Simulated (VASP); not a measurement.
Wanted: the native input for a VASP 6.6.1 run.

* Task: single point
* Functional: LDA
* Potentials or basis: VASP PAW LDA potentials, release 64 (Ni)
* Cutoff: 520 eV
* k mesh: 18 × 18 × 18
* Occupations: fermi-dirac, width 0.08 eV
* Spin: collinear spin, ferromagnetic start
* Starting moments: [1.5] μB
* Dipole correction: no
* Further INCAR settings: ALGO = Normal; EDIFF = 1e-07; NBANDS = 15

The structure of Ni lies in POSCAR:

```
Ni
1.0
    0.0000000000      1.7596086113      1.7596086113
    1.7596086113      0.0000000000      1.7596086113
    1.7596086113      1.7596086113      0.0000000000
Ni
1
Direct
    0.0000000000      0.0000000000      0.0000000000
```

The input as run:

INCAR

```
PREC = Accurate
ENCUT = 520
EDIFF = 1E-7
ISMEAR = -1
SIGMA = 0.08
LREAL = F
LASPH = T
NELM = 150
ALGO = Normal
ISIF = 2
LWAVE = F
LCHARG = T
ISPIN = 2
MAGMOM = 1.5
LORBIT = 11
LMAXMIX = 4
GGA = CA
LELF = T
LVHAR = T
NBANDS = 15
```

KPOINTS

```
regular mesh
0
Gamma
  18 18 18
```

Potentials or basis: VASP PAW LDA potentials, release 64 (Ni).

Run with:

```bash
$ cat potpaw_LDA.64/Ni/POTCAR > POTCAR
$ mpirun -np 1 vasp_std > vasp.out
```

Results of the run:

The pressure is -16.9 GPa, the net moment is 0.59 μB per cell and the site moments are Ni +0.60 μB. The valence electrons inside the program's atomic spheres are Ni 9.32.

Caveat: the cell stands under tension.

Wall time 91 s on 1 thread of Intel(R) Xeon(R) Platinum 8259CL CPU @ 2.50GHz (Skylake/Cascade Lake), with other jobs on the host, peak memory 0.15 GiB.
